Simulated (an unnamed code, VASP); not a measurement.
One calculation of ZnGa2As2, two programs

```
CELL_PARAMETERS angstrom
4.21538 0.00000 0.00000
-2.10769 3.65063 0.00000
0.00000 0.00000 6.75860
ATOMIC_POSITIONS crystal
Ga 0.33330 0.66670 0.36944
Ga 0.66670 0.33330 0.63056
As 0.33330 0.66670 0.76793
As 0.66670 0.33330 0.23207
Zn 0.00000 0.00000 0.00000
```

Alike in both runs: task single point; functional r2SCAN; k mesh 7 × 7 × 4; no spin polarisation.

|  | VASP | unnamed code |
| --- | --- | --- |
| version | VASP 6.6.1 | unnamed code |
| potentials or method | VASP PAW PBE potentials, release 64 (Ga_d, As, Zn) | PAW plane waves |
| plane-wave cutoff (eV) | 520 | 500 |
| occupations | methfessel-paxton of order 1, width 0.0259 eV | cold, width 0.0259 eV |
| valence electrons in the cell | 48 | 68 |

VASP gave:

* pressure (GPa): -1.5
* traceless stress, the component that is largest in VASP (GPa): 0.73
* rms of the force components (eV/Å): 0.066

Task: Estimate the unnamed code's values.

Result: Pressure (GPa): -1.6; traceless stress, the component that is largest in VASP (GPa): 0.64; rms of the force components (eV/Å): 0.062.

VASP's potentials were made for PBE, not for r2SCAN. Atom by atom the forces differ by 0.006 eV/Å (rms over components). VASP's potentials hold 48 valence electrons a cell and the unnamed code's 68, so a difference there can come from the potentials and not from the codes. The unnamed code's warnings: structure snapped to symmetry.
